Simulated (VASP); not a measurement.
A run of VASP 6.6.1 is set up as follows.

File INCAR:

```
  ALGO = Normal
  EDIFF = 1E-6
  ENCUT = 520
  GGA = PE
  GGA_COMPAT = False
  ISIF = 2
  ISMEAR = 1
  LASPH = True
  LCHARG = False
  LREAL = Auto
  LWAVE = False
  NBANDS = 81
  NELM = 120
  PREC = Accurate
  SIGMA = 0.1
```

File KPOINTS:

```
k-points
0
Gamma
  1 1 1
```

The input POSCAR:

```
Al36O
1.0
    0.0000000000      6.0583944000      6.0583944000
    6.0583944000      0.0000000000      6.0583944000
    8.0778592000      8.0778592000      0.0000000000
Al O
36 1
Direct
   -0.0011601455     -0.0030764883      0.0013928602
    0.0090147150      0.0074370822      0.2414702304
    0.0007505841     -0.0006203951      0.4993832655
   -0.0024017567     -0.0039059180      0.7532034596
    0.0033326159      0.3251495941      0.0033360626
    0.0060633537      0.3313037700      0.2432855163
   -0.0033427734      0.3322060552      0.5028204728
    0.0013838621      0.3270008338      0.7534678621
   -0.0009479532      0.6662541612      0.0050778074
    0.0054596676      0.6727937365      0.2399337787
   -0.0006307269      0.6694282633      0.4949090421
   -0.0057808995      0.6666462524      0.7576430240
    0.3269321211      0.0014845792      0.0033093165
    0.3328565176      0.0044180715      0.2433576714
    0.3337981676     -0.0048493779      0.5026737113
    0.3286697400     -0.0003049510      0.7534315067
    0.3370228047      0.3354715470     -0.0017712611
    0.3381792823      0.3367546394      0.2400315196
    0.3281599930      0.3266750269      0.4947637480
    0.3246489445      0.3230323112      0.7698138338
    0.3259091977      0.6648601808      0.0037543824
    0.3356051118      0.6659098572      0.2438352230
    0.3311339580      0.6839285771      0.4906768121
    0.3317575800      0.6670401057      0.7544220432
    0.6679151367     -0.0025111895      0.0050702070
    0.6745010868      0.0038705283      0.2398374479
    0.6710076180     -0.0021060010      0.4948259602
    0.6680511886     -0.0071977379      0.7576044079
    0.6663943840      0.3243029255      0.0038715592
    0.6673692180      0.3341778033      0.2437705325
    0.6855297495      0.3298414299      0.4904376880
    0.6684647767      0.3302250749      0.7544921873
    0.6658364729      0.6642697829      0.0068020848
    0.6712637142      0.6698053055      0.2459568077
    0.6717657947      0.6702503460      0.4940234218
    0.6673271418      0.6656973734      0.7536992050
    0.4158052910      0.4141493133      0.5669449989
```

Potentials or basis: VASP PAW PBE potentials, release 64 (Al, O).

Command:

```sh
$ cat potpaw_PBE.64/Al/POTCAR potpaw_PBE.64/O/POTCAR > POTCAR
$ mpirun -np 1 vasp_gam > vasp.out
```

Task: What does it give for the pressure?

Result: 1.1 GPa.

Task: Estimate the largest force.

Result: 0.026 eV/Å.

Stress tensor (GPa, compression positive):
```
 2.25 -8.39  8.70
-8.39  2.25  8.69
 8.70  8.69 -1.21
```

Caveat: the k points lie up to 0.90 Å⁻¹ apart, too coarse for converged energies, forces and pressures.

Run time: the PBE single point behind this (37 atoms in its input) took 3.4 min on one MPI rank of Intel Xeon (Emerald Rapids). The host was shared with other jobs, which can slow a run.
